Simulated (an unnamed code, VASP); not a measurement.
**Zn3C4: VASP beside the unnamed code**

Contents of INCAR:

```
SYSTEM = Zn3C4
  PREC = Accurate
  ENCUT = 600
  EDIFF = 1E-6
  ISMEAR = 0
  SIGMA = 0.1
  LREAL = .FALSE.
  LASPH = .TRUE.
  NELM = 60
  ALGO = Normal
  ISIF = 3
  LWAVE = .FALSE.
  LCHARG = .FALSE.
  GGA = PE
  IBRION = 2
  NSW = 90
  EDIFFG = -0.04
```

Contents of KPOINTS:

```
Automatic mesh
0
G
  4 4 4
  0 0 0
```

Contents of POSCAR:

```
Zn3C4
1.0
    4.5771313400      0.0000000000      0.0000000000
    0.0000000000      4.5771313400      0.0000000000
    0.0000000000      0.0000000000      4.5771313400
Zn C
3 4
Direct
    0.0000000000      0.5000000000      0.5000000000
    0.5000000000      0.0000000000      0.5000000000
    0.5000000000      0.5000000000      0.0000000000
    0.5000000000      0.0000000000      0.0000000000
    0.0000000000      0.5000000000      0.0000000000
    0.0000000000      0.0000000000      0.5000000000
    0.0000000000      0.0000000000      0.0000000000
```

Input for the unnamed code:

```yaml
crystal:
  lattice:
    - [4.57713134, 0.0, 0.0]
    - [0.0, 4.57713134, 0.0]
    - [0.0, 0.0, 4.57713134]
  atoms:
    - { symbol: Zn, position: [0.0, 0.5, 0.5] }
    - { symbol: Zn, position: [0.5, 0.0, 0.5] }
    - { symbol: Zn, position: [0.5, 0.5, 0.0] }
    - { symbol: C, position: [0.5, 0.0, 0.0] }
    - { symbol: C, position: [0.0, 0.5, 0.0] }
    - { symbol: C, position: [0.0, 0.0, 0.5] }
    - { symbol: C, position: [0.0, 0.0, 0.0] }
basis:
  ecutwfc: 420
kpoints:
  mp_grid: { grid: [4, 4, 4] }
hamiltonian:
  xc: pbe
scf:
  occupations: { method: gaussian, width: 0.1 }
  lower_state_search: "off"
output:
  forces: true
  stress: true
  eigenvalues: true
relax:
  adjacent_minimum: "off"
  f_tol: 0.04
  max_steps: 70
  cell: { stress_tol: 0.4 }
```

Alike in both runs: task relaxation of cell and atoms; functional PBE; k mesh 4 × 4 × 4; occupations gaussian, width 0.1 eV; no spin polarisation.

|  | VASP | unnamed code |
| --- | --- | --- |
| version | VASP 6.6.1 | unnamed code |
| potentials or method | VASP PAW PBE potentials, release 64 (Zn, C), cutoff 600 eV | scalar-relativistic, plane waves, PAW |
| valence electrons in the cell | 52 | 52 |

The unnamed code gave:

| Property | Result |
| --- | --- |
| gap on the k mesh at the Fermi level, each at its own relaxed structure (eV) | none |
| relaxed volume (Å³/atom) | 10.07 |
| relaxed cell length with the largest relative difference (Å) | 4.131 |

**Question.** What did VASP give for the same quantities?

**Answer.** gap on the k mesh at the Fermi level, each at its own relaxed structure (eV): none; relaxed volume (Å³/atom): 10.12; relaxed cell length with the largest relative difference (Å): 4.137.

A gap of «none» marks a metal or a gap that the smearing closes.

Noted on VASP's run: the volume moved by over 15 %.

Run times:

|  | VASP | unnamed code |
| --- | --- | --- |
| wall time | not given | 9.5 s |
| run on | 1 core | 1 thread |
| processor | Intel Xeon 8259CL | Arm Neoverse V1 |
| launch command | `mpirun -np 1 vasp_std > vasp.out` | `dft run input.yaml --threads 1 --pin off --max-ram 2048MiB --backend cpu --events-out ev --progress --plain --runs-dir out` |

Each run was timed once on a host shared with other jobs, which can slow it. The unnamed code's time covers its whole relaxation, of 4 steps. The unnamed code was a development build.
